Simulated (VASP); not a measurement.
# TaN (P-6m2) in VASP: notebook, part 2 of 2

VASP 6.6.1. The steps go on from the part before.

## 3. Single point, PBE, collinear spin (z stretched by +2 %, then relaxed in part)

The input, INCAR:

```
PREC     = Accurate       # precision mode
ENCUT    = 520            # plane-wave cutoff, eV
EDIFF    = 1E-7           # SCF threshold, eV
ISMEAR   = -1             # smearing method
SIGMA    = 0.05           # smearing width, eV
LREAL    = False          # projectors in reciprocal space
LASPH    = True           # aspherical terms in the spheres
NELM     = 150            # most SCF steps
ALGO     = Normal         # electronic algorithm
ISIF     = 2              # what is computed and relaxed
LWAVE    = False          # write WAVECAR
LCHARG   = False          # write CHGCAR
ISPIN    = 2              # spin polarisation
MAGMOM   = 2 0            # initial moments
LORBIT   = 11             # projections on sites
LMAXMIX  = 4              # l up to which the mixer works
GGA      = PE             # functional
NBANDS   = 19             # bands
```

The input, KPOINTS:

```
Automatic mesh
0
Gamma
  18 18 16
```

The input, POSCAR:

```
TaN
1.0
    2.9379988584      0.0000000000      0.0000000000
   -1.4689994292      2.5443816477      0.0000000000
    0.0000000000      0.0000000000      2.9406600000
Ta N
1 1
Direct
    0.3333333333      0.6666666667      0.5000000000
    0.0000000000      0.0000000000      0.0000000000
```

Potentials or basis: VASP PAW PBE potentials, release 64 (Ta_pv, N).

Command:

```sh
$ cat potpaw_PBE.64/Ta_pv/POTCAR potpaw_PBE.64/N/POTCAR > POTCAR
$ mpirun -np 1 vasp_std > vasp.out
```

OUTCAR:

```text
PREC = Accurate
   ENCUT = 520
   EDIFF = 1E-7
   ISMEAR = -1
   LREAL = False
   LASPH = True
   NELM = 150
   ISIF = 2
   ISPIN = 2
   LORBIT = 11
   GGA = PE

 ion  position               nearest neighbor table
   1  0.333  0.667  0.500-   2 2.24   2 2.24   2 2.24   2 2.24   2 2.24   2 2.24
   2  0.000  0.000  0.000-   1 2.24   1 2.24   1 2.24   1 2.24   1 2.24   1 2.24

  LATTYP: Found a hexagonal cell.
 ALAT       =     2.9379988584
 C/A-ratio  =     1.0009057667

  Lattice vectors:

 A1 = (   2.9379988584,   0.0000000000,   0.0000000000)
 A2 = (  -1.4689994292,   2.5443816477,   0.0000000000)
 A3 = (   0.0000000000,   0.0000000000,   2.9406600000)

Analysis of symmetry for initial positions (statically):
=====================================================================
 Subroutine PRICEL returns:
 Original cell was already a primitive cell.

 Routine SETGRP: Setting up the symmetry group for a
 hexagonal supercell.
[... 727 lines left out ...]
      2     -26.5921      1.00000
      3     -26.5921      1.00000
      4      -9.5608      1.00000
      5       3.7222      1.00000
      6       3.7222      1.00000
[... 517 lines left out ...]
     18      26.8279      0.00000
     19      30.8561      0.00000

 [... further k-points ...]

------------------------ aborting loop because EDIFF is reached ----------------------------------------

  FORCE on cell =-STRESS in cart. coord.  units (eV):
  Direction    XX          YY          ZZ          XY          YZ          ZX
  --------------------------------------------------------------------------------------
  -------------------------------------------------------------------------------------
  Total        0.2726945      0.2726945     -1.3225905      0.0000000     -0.0000000      0.0000000
  in kB       19.8750540     19.8750540    -96.3956159      0.0000000     -0.0000000      0.0000000
  external PRESSURE =     -18.8818360 kB  Pullay stress =       0.0000000 kB

 VOLUME and BASIS-vectors are now :
 -----------------------------------------------------------------------------
  energy-cutoff  :      520.00
  volume of cell :       21.98
      direct lattice vectors                 reciprocal lattice vectors
     2.937998858  0.000000000  0.000000000     0.340367729  0.196511400  0.000000000
    -1.468999429  2.544381648  0.000000000     0.000000000  0.393022800  0.000000000
     0.000000000  0.000000000  2.940660000     0.000000000  0.000000000  0.340059714

 POSITION                                       TOTAL-FORCE (eV/Angst)
 -----------------------------------------------------------------------------------
     -0.00000      1.69625      1.47033        -0.000000      0.000000      0.000000
      0.00000      0.00000      0.00000         0.000000     -0.000000      0.000000
 -----------------------------------------------------------------------------------
    total drift:                                0.000000     -0.000000     -0.000000

  FREE ENERGIE OF THE ION-ELECTRON SYSTEM (eV)
  ---------------------------------------------------
  free  energy   TOTEN  =       -22.4358661341 eV

  energy  without entropy=      -22.4354050911  energy(sigma->0) =      -22.43563561

 total charge

# of ion       s       p       d       tot
------------------------------------------
    1        0.302   6.253   2.395   8.949
    2        1.228   2.489   0.000   3.717
--------------------------------------------------
tot          1.530   8.741   2.395  12.666

 magnetization (x)

# of ion       s       p       d       tot
------------------------------------------
    1       -0.000  -0.000  -0.000  -0.000
    2        0.000   0.000   0.000   0.000
--------------------------------------------------
tot          0.000   0.000  -0.000   0.000
```

OSZICAR:

```text
N       E                     dE             d eps       ncg     rms          rms(c)
DAV:   1     0.101734092830E+03    0.10173E+03   -0.83895E+03 25332   0.891E+02
DAV:   2    -0.211459116932E+02   -0.12288E+03   -0.11533E+03 28374   0.271E+02
DAV:   3    -0.245040973816E+02   -0.33582E+01   -0.33182E+01 30089   0.406E+01
DAV:   4    -0.245147870803E+02   -0.10690E-01   -0.10688E-01 28317   0.247E+00
DAV:   5    -0.245148120418E+02   -0.24961E-04   -0.24962E-04 28022   0.118E-01    0.237E+01
DAV:   6    -0.225334893486E+02    0.19813E+01   -0.22729E+00 28329   0.188E+01    0.989E+00
DAV:   7    -0.224695563274E+02    0.63933E-01   -0.39030E-01 26163   0.520E+00    0.692E+00
DAV:   8    -0.224512293423E+02    0.18327E-01   -0.88520E-02 27044   0.249E+00    0.199E+00
DAV:   9    -0.224365642401E+02    0.14665E-01   -0.42978E-03 26991   0.519E-01    0.398E-01
DAV:  10    -0.224358804295E+02    0.68381E-03   -0.13317E-03 27737   0.288E-01    0.166E-01
DAV:  11    -0.224359732045E+02   -0.92775E-04   -0.23351E-04 26928   0.142E-01    0.611E-02
DAV:  12    -0.224358930642E+02    0.80140E-04   -0.25590E-05 27216   0.567E-02    0.254E-02
DAV:  13    -0.224358669003E+02    0.26164E-04   -0.17440E-06 26892   0.147E-02    0.125E-02
DAV:  14    -0.224358659744E+02    0.92589E-06   -0.44560E-07 27060   0.594E-03    0.310E-03
DAV:  15    -0.224358661016E+02   -0.12718E-06   -0.29809E-08 16224   0.169E-03    0.803E-04
DAV:  16    -0.224358661341E+02   -0.32479E-07   -0.46473E-09 13380   0.569E-04
   1 F= -.22435866E+02 E0= -.22435636E+02  d E =-.461043E-03  mag=     0.0000
```

Wall time 5.9 min (1 thread of Intel Xeon 8259CL, shared host); peak memory 0.33 GiB.

Results:

| Property | Result |
| --- | --- |
| Free energy | -22.4359 eV |
| Pressure | -1.9 GPa |
| Band gap on the k mesh | zero (filled and empty bands overlap) |
| Net moment | 0.00 μB per cell |
| Valence electrons inside the program's atomic spheres | Ta 8.95; N 3.72 |

Levels at points of the mesh, in eV from the Fermi level:
Spin up:
| k point | band 5 | band 6 | band 7 | band 8 | band 9 | band 10 | band 11 | band 12 |
| --- | --- | --- | --- | --- | --- | --- | --- | --- |
| (0.00, 0.00, 0.00) | -4.29 | -4.29 | -4.15 | -2.99 | 2.26 | 3.41 | 3.41 | 3.88 |
| (0.50, 0.00, 0.00) | -8.11 | -5.23 | -3.39 | -3.01 | 2.88 | 4.10 | 5.02 | 5.31 |
| (0.00, 0.00, 0.50) | -9.22 | -3.49 | -3.49 | -0.08 | -0.08 | 2.08 | 3.43 | 3.43 |
| (0.50, 0.00, 0.50) | -7.17 | -6.10 | -5.41 | -0.45 | 4.05 | 5.34 | 5.73 | 6.95 |
Spin down:
| k point | band 4 | band 5 | band 6 | band 7 | band 8 | band 9 | band 10 | band 11 | band 12 | band 13 |
| --- | --- | --- | --- | --- | --- | --- | --- | --- | --- | --- |
| (0.00, 0.00, 0.00) | -17.58 | -4.29 | -4.29 | -4.15 | -2.99 | 2.26 | 3.41 | 3.41 | 3.88 | 3.88 |
| (0.50, 0.00, 0.00) | -15.32 | -8.11 | -5.23 | -3.39 | -3.01 | 2.88 | 4.10 | 5.02 | 5.31 | 7.18 |
| (0.00, 0.00, 0.50) | -15.10 | -9.22 | -3.49 | -3.49 | -0.08 | -0.08 | 2.08 | 3.43 | 3.43 | 8.16 |
| (0.50, 0.00, 0.50) | -15.62 | -7.17 | -6.10 | -5.41 | -0.45 | 4.05 | 5.34 | 5.73 | 6.95 | 9.89 |

Caveat: the cell differs from its parent crystal (z stretched by +2 %, then relaxed in part); the stress differs along the axes, from -10 to 2 GPa; spin-orbit coupling is left out, which moves the levels of the heavy elements.

## 4. Single point, PBE, collinear spin (z stretched by +3 %, then relaxed in part)

The input, INCAR:

```
PREC = Accurate
ENCUT = 520
EDIFF = 1E-7
ISMEAR = -1
SIGMA = 0.05
LREAL = F
LASPH = T
NELM = 150
ALGO = Normal
ISIF = 2
LWAVE = F
LCHARG = F
ISPIN = 2
MAGMOM = 2 0
LORBIT = 11
LMAXMIX = 4
GGA = PE
NBANDS = 19
```

The input, KPOINTS:

```
regular mesh
0
Gamma
  18 18 16
```

POSCAR, as its differences from that of step 3:

```diff
@@ -4,3 +4,3 @@
    -1.4689994292      2.5443816477      0.0000000000
-    0.0000000000      0.0000000000      2.9406600000
+    0.0000000000      0.0000000000      2.9694900000
 Ta N
```

Command:

```sh
$ cat potpaw_PBE.64/Ta_pv/POTCAR potpaw_PBE.64/N/POTCAR > POTCAR
$ mpirun -np 1 vasp_std > vasp.out
```

It took 5.8 min on 1 thread of Intel Xeon 8259CL, shared host; peak memory 0.33 GiB.

Results (log left out):

| Item | Value |
| --- | --- |
| Free energy | -22.4181 eV |
| Pressure | -5.2 GPa |
| Band gap on the k mesh | zero (filled and empty bands overlap) |
| Net moment | 0.00 μB per cell |
| Valence electrons inside the program's atomic spheres | Ta 8.93; N 3.71 |

Stress tensor (GPa, compression positive):
```
  0.68   0.00   0.00
  0.00   0.68   0.00
  0.00   0.00 -16.90
```

Levels at points of the mesh, in eV from the Fermi level:
Spin up:
```
           k point  band 6  band 7  band 8  band 9  band 10  band 11
(0.00, 0.00, 0.00)   -4.17   -4.14   -3.02    2.27     3.32     3.32
(0.50, 0.00, 0.00)   -5.25   -3.35   -2.93    2.81     4.12     4.92
(0.00, 0.00, 0.50)   -3.37   -3.37   -0.08   -0.08     1.92     3.46
(0.50, 0.00, 0.50)   -6.06   -5.28   -0.50    3.98     5.33     5.56
```
Spin down:
```
           k point  band 5  band 6  band 7  band 8  band 9  band 10  band 11  band 12
(0.00, 0.00, 0.00)   -4.17   -4.17   -4.14   -3.02    2.27     3.32     3.32     3.82
(0.50, 0.00, 0.00)   -8.03   -5.25   -3.35   -2.93    2.81     4.12     4.92     5.31
(0.00, 0.00, 0.50)   -9.16   -3.37   -3.37   -0.08   -0.08     1.92     3.46     3.46
(0.50, 0.00, 0.50)   -7.10   -6.06   -5.28   -0.50    3.98     5.33     5.56     6.87
```

Caveat: the cell differs from its parent crystal (z stretched by +3 %, then relaxed in part); the stress differs along the axes, from -17 to 1 GPa; spin-orbit coupling is left out, which moves the levels of the heavy elements.

## 5. Overview

| cell | gap on the mesh (eV) | pressure (GPa) | moment (μB) |
| --- | --- | --- | --- |
| a = 2.957, b = 2.957, c = 2.902 Å, angles 90.0, 90.0, 120.0°, 2 atoms | none | -1.5 | 0.00 |
| a = 2.938, b = 2.938, c = 2.941 Å, angles 90.0, 90.0, 120.0°, 2 atoms | none | -1.9 | 0.00 |
| a = 2.938, b = 2.938, c = 2.969 Å, angles 90.0, 90.0, 120.0°, 2 atoms | none | -5.2 | 0.00 |

Alike in all rows: task single point; level PBE; potentials or basis VASP PAW PBE potentials, release 64 (Ta_pv, N); spin collinear; k mesh 18 × 18 × 16; cutoff (eV) 520; smearing fermi-dirac 0.05 eV.

Caveats: spin-orbit coupling is left out, which moves the levels of the heavy elements; the stress differs along the axes, from -10 to 2 GPa (at least some runs); the stress differs along the axes, from -17 to 1 GPa (at least some runs).

Absolute energies hang on the potentials; compare differences alone.
